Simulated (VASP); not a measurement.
# Ta16F (a cell with a defect) in VASP: single point with PBE

Aim: the single point of Ta16F (a cell with a defect) with PBE.

Everything below comes from runs of VASP 6.6.1. Logs are shortened: lines on timing, memory, paths and dates and some standing lists are left out, and cuts for length are marked.

## (1) The cell of the first run

The cell holds a defect, 17 atoms: a = 6.641 Å, b = 6.641 Å, c = 6.641 Å, α = 90.00°, β = 90.00°, γ = 90.00°.

## (2) Single point, PBE

Contents of INCAR:

```
PREC = Accurate ; ENCUT = 520
EDIFF = 1E-7 ; ISMEAR = 1
SIGMA = 0.1 ; LREAL = Auto
LASPH = T ; NELM = 80
ALGO = Normal ; ISIF = 2
LWAVE = F ; LCHARG = F
GGA = PE ; NBANDS = 106
```

Contents of KPOINTS:

```
regular mesh
0
Gamma
  3 3 3
```

Contents of POSCAR:

```
Ta16F
1.0
    6.6414755500      0.0000000000      0.0000000000
    0.0000000000      6.6414755500      0.0000000000
    0.0000000000      0.0000000000      6.6414755500
Ta F
16 1
Direct
    0.0042073482     -0.0067450373     -0.0004958236
    0.2501897338      0.2459974425      0.2520489592
    0.0047755954     -0.0100659860      0.4994332924
    0.2501894327      0.2460727270      0.7469043532
   -0.0020975760      0.5026754936     -0.0004953718
    0.2502252681      0.7555227693      0.2456920887
    0.0347641120      0.5123897505      0.4995823556
    0.2502675780      0.7555982044      0.7533630083
    0.4960073970     -0.0069702884     -0.0005375312
    0.7500236901      0.2362636116      0.2147661298
    0.4955275338     -0.0102109839      0.4994069428
    0.7500988240      0.2364140300      0.7841614353
    0.5026381525      0.5024247962     -0.0004964258
    0.7504958744      0.7589007837      0.2447784363
    0.4659124282      0.5118732990      0.4995081251
    0.7505217722      0.7589507726      0.7542597970
    0.7502459299      0.3738342453      0.4994801193
```

Potentials or basis: VASP PAW PBE potentials, release 64 (Ta_pv, F).

On the command line:

```
$ cat potpaw_PBE.64/Ta_pv/POTCAR potpaw_PBE.64/F/POTCAR > POTCAR
$ mpirun -np 1 vasp_std > vasp.out
```

OUTCAR:

```text
PREC = Accurate
   ENCUT = 520
   EDIFF = 1E-7
   ISMEAR = 1
   LREAL = Auto
   LASPH = T
   NELM = 80
   ISIF = 2
   GGA = PE

 ion  position               nearest neighbor table
   1  0.004  0.993  1.000-  10 2.74  12 2.74   8 2.80   6 2.80  16 2.81  14 2.81   2 2.88   4 2.88
                             5 3.26   9 3.27   3 3.32   3 3.32   9 3.38   5 3.38
   2  0.250  0.246  0.252-  15 2.81   7 2.81   3 2.87  11 2.87   1 2.88   9 2.88  13 2.92   5 2.92
                             6 3.26   4 3.29  10 3.33  10 3.33   4 3.35   6 3.38
   3  0.005  0.990  0.499-   6 2.81   8 2.82  14 2.84  16 2.84   2 2.87   4 2.87  10 3.02  12 3.02
                             7 3.18  11 3.26   1 3.32   1 3.32  11 3.38   7 3.48
   4  0.250  0.246  0.747-  15 2.81   7 2.81   3 2.87  11 2.87   1 2.88   9 2.88  13 2.92   5 2.92
                             8 3.26   2 3.29  12 3.33  12 3.33   2 3.35   8 3.38
   5  0.998  0.503  1.000-  12 2.81  10 2.81  16 2.87  14 2.87   6 2.88   8 2.88   4 2.92   2 2.92
                             1 3.26  13 3.29   7 3.33   7 3.33  13 3.35   1 3.38
   6  0.250  0.756  0.246-   7 2.74  15 2.74   9 2.80   1 2.80  11 2.81   3 2.81   5 2.88  13 2.88
                             2 3.26   8 3.27  14 3.32  14 3.32   8 3.37   2 3.38
   7  0.035  0.512  0.500-  17 2.10   8 2.74   6 2.74   4 2.81   2 2.81  15 2.86  16 3.02  14 3.02
                             3 3.18  12 3.24  10 3.24   5 3.33   5 3.33   3 3.48
   8  0.250  0.756  0.753-   7 2.74  15 2.74   9 2.80   1 2.80  11 2.81   3 2.82   5 2.88  13 2.88
                             4 3.26   6 3.27  16 3.32  16 3.32   6 3.37   4 3.38
   9  0.496  0.993  0.999-  10 2.74  12 2.74   8 2.80   6 2.80  16 2.82  14 2.82   2 2.88   4 2.88
                            13 3.26   1 3.27  11 3.32  11 3.32   1 3.38  13 3.38
  10  0.750  0.236  0.215-  17 2.10   1 2.74   9 2.74  13 2.81   5 2.81  12 2.86  11 3.02   3 3.02
                            14 3.18  15 3.24   7 3.24   2 3.33   2 3.33  14 3.48
  11  0.496  0.990  0.499-   6 2.81   8 2.81  14 2.84  16 2.84   2 2.87   4 2.87  10 3.02  12 3.02
                            15 3.18   3 3.26   9 3.32   9 3.32   3 3.38  15 3.47
  12  0.750  0.236  0.784-  17 2.10   1 2.74   9 2.74  13 2.80   5 2.81  10 2.86   3 3.02  11 3.02
                            16 3.18  15 3.24   7 3.24   4 3.33   4 3.33  16 3.48
  13  0.503  0.502  1.000-  12 2.80  10 2.81  14 2.87  16 2.88   8 2.88   6 2.88   4 2.92   2 2.92
                             9 3.26   5 3.29  15 3.33  15 3.33   5 3.35   9 3.38
  14  0.750  0.759  0.245-   1 2.81   9 2.82   3 2.84  11 2.84   5 2.87  13 2.87   7 3.02  15 3.02
                            10 3.18  16 3.26   6 3.32   6 3.32  16 3.38  10 3.48
  15  0.466  0.512  0.500-  17 2.10   6 2.74   8 2.74   4 2.81   2 2.81   7 2.86  14 3.02  16 3.02
                            11 3.18  12 3.24  10 3.24  13 3.33  13 3.33  11 3.47
  16  0.751  0.759  0.754-   1 2.81   9 2.82   3 2.84  11 2.84   5 2.87  13 2.88   7 3.02  15 3.02
                            12 3.18  14 3.26   8 3.32   8 3.32  14 3.38  12 3.48
  17  0.750  0.374  0.499-  15 2.10  12 2.10  10 2.10   7 2.10

  LATTYP: Found a simple cubic cell.
 ALAT       =     6.6414755500

  Lattice vectors:

 A1 = (   6.6414755500,   0.0000000000,   0.0000000000)
 A2 = (   0.0000000000,   6.6414755500,   0.0000000000)
 A3 = (   0.0000000000,   0.0000000000,   6.6414755500)

Analysis of symmetry for initial positions (statically):
=====================================================================
 Subroutine PRICEL returns:
 Original cell was already a primitive cell.

 Routine SETGRP: Setting up the symmetry group for a
 simple cubic supercell.

 Subroutine GETGRP returns: Found  1 space group operations
 (whereof  1 operations were pure point group operations)
 out of a pool of 48 trial point group operations.

The static configuration has the point symmetry C_1 .

Analysis of symmetry for dynamics (positions and initial velocities):
=====================================================================
 Subroutine PRICEL returns:
 Original cell was already a primitive cell.

 Routine SETGRP: Setting up the symmetry group for a
 simple cubic supercell.

 Subroutine GETGRP returns: Found  1 space group operations
 (whereof  1 operations were pure point group operations)
 out of a pool of 48 trial point group operations.

The dynamic configuration has the point symmetry C_1 .

 Subroutine INISYM returns: Found  1 space group operations
 (whereof  1 operations are pure point group operations),
 and found     1 'primitive' translations

----------------------------------------------------------------------------------------

                                     Primitive cell

  volume of cell :     292.9502

  direct lattice vectors                    reciprocal lattice vectors
[... 68 lines left out ...]
 ===========================================

 Found     14 irreducible k-points:

 Following reciprocal coordinates:
            Coordinates               Weight
  0.000000  0.000000  0.000000      1.000000
  0.333333  0.000000  0.000000      2.000000
  0.000000  0.333333  0.000000      2.000000
  0.000000  0.000000  0.333333      2.000000
  0.333333  0.333333  0.000000      2.000000
  0.000000  0.333333  0.333333      2.000000
  0.333333  0.000000  0.333333      2.000000
 -0.333333  0.333333  0.000000      2.000000
 -0.333333  0.000000  0.333333      2.000000
  0.000000 -0.333333  0.333333      2.000000
  0.333333  0.333333  0.333333      2.000000
 -0.333333  0.333333  0.333333      2.000000
 -0.333333 -0.333333  0.333333      2.000000
  0.333333 -0.333333  0.333333      2.000000
   k-points           NKPTS =     14   k-points in BZ     NKDIM =     14   number of bands    NBANDS=    106
   number of dos      NEDOS =    301   number of ions     NIONS =     17
   total plane-waves  NPLWV = 125000
   dimension x,y,z NGX =    50 NGY =   50 NGZ =   50
   dimension x,y,z NGXF=   100 NGYF=  100 NGZF=  100
   ions per type =              16   1
   NGX,Y,Z   is equivalent  to a cutoff of  12.52, 12.52, 12.52 a.u.
   NGXF,Y,Z  is equivalent  to a cutoff of  25.03, 25.03, 25.03 a.u.
 SYSTEM =  unknown system
   PREC   = accura    normal or accurate (medium, high low for compatibility)
   ISTART =      0    job   : 0-new  1-cont  2-samecut
   ICHARG =      2    charge: 1-file 2-atom 10-const
   ISPIN  =      1    spin polarized calculation?
   LNONCOLLINEAR =      F non collinear calculations
   LSORBIT =      F    spin-orbit coupling
   LASPH  =      T    aspherical Exc in radial PAW
   ENCUT  =  520.0 eV  38.22 Ry    6.18 a.u.  12.35 12.35 12.35*2*pi/ulx,y,z
   NELM   =     80;   NELMIN=  2; NELMDL= -5     # of ELM steps
   EDIFF  = 0.1E-06   stopping-criterion for ELM
   LREAL  =      T    real-space projection
   EDIFFG = 0.1E-05   stopping-criterion for IOM
   NSW    =      0    number of steps for IOM
   IBRION =     -1    ionic relax: 0-MD 1-quasi-New 2-CG
   NFREE  =      0    steps in history (QN), initial steepest desc. (CG)
   ISIF   =      2    stress and relaxation
   ISYM   =      2    0-nonsym 1-usesym 2-fastsym
   POTIM  = 0.5000    time-step for ionic-motion
   TEBEG  =    0.0;   TEEND  =   0.0 temperature during run
   PSTRESS=    0.0 pullay stress
   NELECT =     183.0000    total number of electrons
   NUPDOWN=      -1.0000    fix difference up-down
   EMIN   =  10.00;   EMAX   =-10.00  energy-range for DOS
   EFERMI =   0.00;   METHOD = LEGACY
   ISMEAR =     1;   SIGMA  =   0.10  broadening in eV -4-tet -1-fermi 0-gaus
   EFERMI_NEDOS =   21; number of points for ismear=-14 and -15
   IALGO  =     38    algorithm
   IMIX   =      4    mixing-type and parameters
     AMIX     =   0.40;   BMIX     =  1.00
     AMIX_MAG =   1.60;   BMIX_MAG =  1.00
  volume/ion in A,a.u.               =      17.23       116.29
  Fermi-wavevector in a.u.,A,eV,Ry     =   1.399460  2.644597 26.646866  1.958489
  Thomas-Fermi vector in A             =   2.522518
   LORBIT       =      0    0 simple, 1 ext, 2 COOP (PROOUT), +10 PAW based schemes
   GGA     = PE    functional components
   LHFCALC =     F    Hartree Fock is set to
   AEXX    =    0.0000 exact exchange contribution
   IVDW    =     0    specifies the selected vdW correction
   LEPSILON=     F    determine dielectric tensor
   LRPA    =     F    only Hartree local field effects (RPA)
 non-spin polarized calculation
 Methfessel and Paxton  Order N= 1 SIGMA  =   0.10
  energy-cutoff  :      520.00
  volume of cell :      292.95
 maximum number of plane-waves:      7893
 NGX is ok and might be reduce to    50

 number of electron     182.9999989 magnetization

 Free energy of the ion-electron system (eV)
  ---------------------------------------------------
  ext. energy  EPLUGINS =         0.00000000
  ---------------------------------------------------
  free energy    TOTEN  =      -191.35988161 eV

  energy without entropy =     -191.34901629  energy(sigma->0) =     -191.35625984

 E-fermi :   5.7106     XC(G=0): -12.6306

 val. band max:        5.6977158331   @ k =   0.3333   0.3333   0.0000
 cond. band min:       5.7208979706   @ k =   0.3333  -0.3333   0.3333
 fundamental gap:      0.0231821375
 Fermi energy:         5.7105795226

 k-point     1 :       0.0000    0.0000    0.0000
  band No.  band energies     occupation
      1     -29.2478      2.00000
      2     -28.8327      2.00000
      3     -28.7055      2.00000
      4     -28.7046      2.00000
      5     -28.6473      2.00000
      6     -28.6255      2.00000
[... 1473 lines left out ...]
    102       8.0829      0.00000
    103       8.2377      0.00000
 [bands above 103 left out]

------------------------ aborting loop because EDIFF is reached ----------------------------------------

  FORCE on cell =-STRESS in cart. coord.  units (eV):
  Direction    XX          YY          ZZ          XY          YZ          ZX
  --------------------------------------------------------------------------------------
  -------------------------------------------------------------------------------------
  Total       15.7508412     16.7603651     15.8432742     -0.0162579     -0.0031374      0.0034350
  in kB       86.1431209     91.6643204     86.6486471     -0.0889164     -0.0171588      0.0187863
  external PRESSURE =      88.1520294 kB  Pullay stress =       0.0000000 kB

 VOLUME and BASIS-vectors are now :
 -----------------------------------------------------------------------------
  energy-cutoff  :      520.00
  volume of cell :      292.95
      direct lattice vectors                 reciprocal lattice vectors
     6.641475550  0.000000000  0.000000000     0.150568950  0.000000000  0.000000000
     0.000000000  6.641475550  0.000000000     0.000000000  0.150568950  0.000000000
     0.000000000  0.000000000  6.641475550     0.000000000  0.000000000  0.150568950

 POSITION                                       TOTAL-FORCE (eV/Angst)
 -----------------------------------------------------------------------------------
      0.02794      6.59668      6.63818         0.002103     -0.012494     -0.001409
      1.66163      1.63379      1.67398         0.000421      0.013847     -0.006999
      0.03172      6.57462      3.31697         0.007763     -0.008864      0.004039
      1.66163      1.63429      4.96055         0.000967      0.007238      0.008925
      6.62754      3.33851      6.63819        -0.009178     -0.009178     -0.000426
      1.66187      5.01779      1.63176         0.003408      0.001019     -0.008117
[... 9 lines left out ...]
      4.98457      5.04055      5.00940        -0.019034     -0.013658     -0.011393
      4.98274      2.48281      3.31729         0.021400     -0.000858     -0.005010
 -----------------------------------------------------------------------------------
    total drift:                               -0.000027      0.010084      0.001563

  FREE ENERGIE OF THE ION-ELECTRON SYSTEM (eV)
  ---------------------------------------------------
  free  energy   TOTEN  =      -191.3598816085 eV

  energy  without entropy=     -191.3490162910  energy(sigma->0) =     -191.35625984
```

It took 33 min on 1 thread of Intel Xeon 8481C, shared host; peak memory 0.52 GiB.

Results:

* Free energy: -191.3599 eV
* Pressure: 8.8 GPa
* Largest force: 0.059 eV/Å
* Band gap on the k mesh: zero (an odd number of electrons rules out a gap without spin polarisation)

Forces on the atoms (eV/Å):
```
Ta   0.002 -0.012 -0.001
Ta   0.000  0.014 -0.007
Ta   0.008 -0.009  0.004
Ta   0.001  0.007  0.009
Ta  -0.009 -0.009  0.000
Ta   0.003  0.001 -0.008
Ta   0.019  0.002 -0.002
Ta   0.001 -0.002  0.002
Ta   0.018 -0.006  0.000
Ta   0.004  0.004 -0.028
Ta   0.007 -0.007  0.005
Ta   0.001 -0.006  0.035
Ta   0.005  0.013 -0.001
Ta  -0.018 -0.013  0.008
Ta  -0.044  0.038  0.001
Ta  -0.019 -0.014 -0.011
F    0.021 -0.001 -0.005
```

Stress tensor (GPa, compression positive):
```
 8.61 -0.01  0.00
-0.01  9.17  0.00
 0.00  0.00  8.66
```

Levels at points of the mesh, in eV from the Fermi level:
```
           k point  band 89  band 90  band 91  band 92  band 93  band 94  band 95  band 96
(0.00, 0.00, 0.00)     0.57     0.69     0.69     0.94     1.04     1.04     1.14     1.14
```

Caveat: spin-orbit coupling is left out, which moves the levels of the heavy elements.

The gap in the log of VASP goes by the Fermi energy; the results here count the filled bands.